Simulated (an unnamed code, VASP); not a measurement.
Two plane-wave programs on Ca2F3

```
CELL_PARAMETERS angstrom
1.98026 1.14330 6.92437
-1.98026 1.14330 6.92437
0.00000 -2.28661 6.92437
ATOMIC_POSITIONS crystal
Ca 0.39717 0.39717 0.39717
Ca 0.60283 0.60283 0.60283
F 0.00000 0.00000 0.00000
F 0.27425 0.27425 0.27425
F 0.72575 0.72575 0.72575
```

Alike in both runs: functional PBE; k mesh 6 × 6 × 6; occupations gaussian, width 0.1 eV; no spin polarisation.

The unnamed code relaxed the structure, and its values are those at the end. VASP's run is a single point on that final structure, the one shown.

|  | VASP | unnamed code |
| --- | --- | --- |
| version | VASP 6.6.1 | unnamed code |
| potentials or method | VASP PAW PBE potentials, release 64 (Ca_sv, F) | scalar-relativistic, plane waves, PAW |
| plane-wave cutoff (eV) | 520 | 420 |
| valence electrons in the cell | 41 | 41 |

```csv
,VASP,unnamed code,unnamed code less VASP
gap on the k mesh at the Fermi level (eV),none,none,-
pressure (GPa),0.3,0.1,-0.16
rms of the force components (eV/Å),0.023,0.012,-0.0118
```

A gap of «none» marks a metal or a gap that the smearing closes.

Cost of the runs:

- unnamed code: 72 s of wall time on 1 thread of an Arm Neoverse V2, started by `dft run input.yaml --threads 1 --pin off --max-ram 2560MiB --backend cpu --events-out ev --progress --plain --runs-dir out`.

Each run was timed once on a host shared with other jobs, which can slow it. The unnamed code's time covers its whole relaxation, of 17 steps. The unnamed code was a development build.
